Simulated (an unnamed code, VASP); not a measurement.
**Ti8C5 in VASP and in the unnamed code**

```
Ti C
1.0
     3.03742    1.75365    4.90918
    -3.03742    1.75365    4.90918
     0.00000   -3.50731    4.90918
Ti C
8 5
Direct
  0.24971 0.76311 0.24971
  0.24971 0.24971 0.76311
  0.76311 0.24971 0.24971
  0.23689 0.75029 0.75029
  0.75029 0.23689 0.75029
  0.75029 0.75029 0.23689
  0.24471 0.24471 0.24471
  0.75529 0.75529 0.75529
  0.00000 0.00000 0.50000
  0.50000 0.00000 0.00000
  0.00000 0.50000 0.00000
  0.50000 0.50000 0.50000
  0.00000 0.00000 0.00000
```

Alike in both runs: functional PBEsol; k mesh 6 × 6 × 6; occupations gaussian, width 0.1 eV; no spin polarisation.

The unnamed code relaxed the structure, and its values are those at the end. VASP's run is a single point on that final structure, the one shown.

|  | VASP | unnamed code |
| --- | --- | --- |
| version | VASP 6.6.1 | unnamed code |
| potentials or method | VASP PAW PBE potentials, release 64 (Ti_sv, C) | scalar-relativistic, plane waves, PAW |
| plane-wave cutoff (eV) | 520 | 420 |
| valence electrons in the cell | 116 | 116 |

The unnamed code gave:

```
gap on the k mesh at the Fermi level (eV) : none
pressure (GPa)                            : 0.0
rms of the force components (eV/Å)        : 0.000
```

Estimate VASP's values.

gap on the k mesh at the Fermi level (eV): none; pressure (GPa): 0.2; rms of the force components (eV/Å): 0.010.

VASP's potentials were made for PBE, not for PBEsol. A gap of «none» marks a metal or a gap that the smearing closes.

Time and hardware:

- unnamed code: 98 s of wall time on 4 threads of an Intel Xeon at 2.5 GHz (Skylake/Cascade Lake), started by `dft run input.yaml --threads 4 --pin off --max-ram 10240MiB --backend cpu --events-out ev --progress --plain --runs-dir out`.

Each time is that of a single run on a host shared with other jobs, which can slow it. The unnamed code's time covers its whole relaxation, of 7 steps. The unnamed code was a development build.
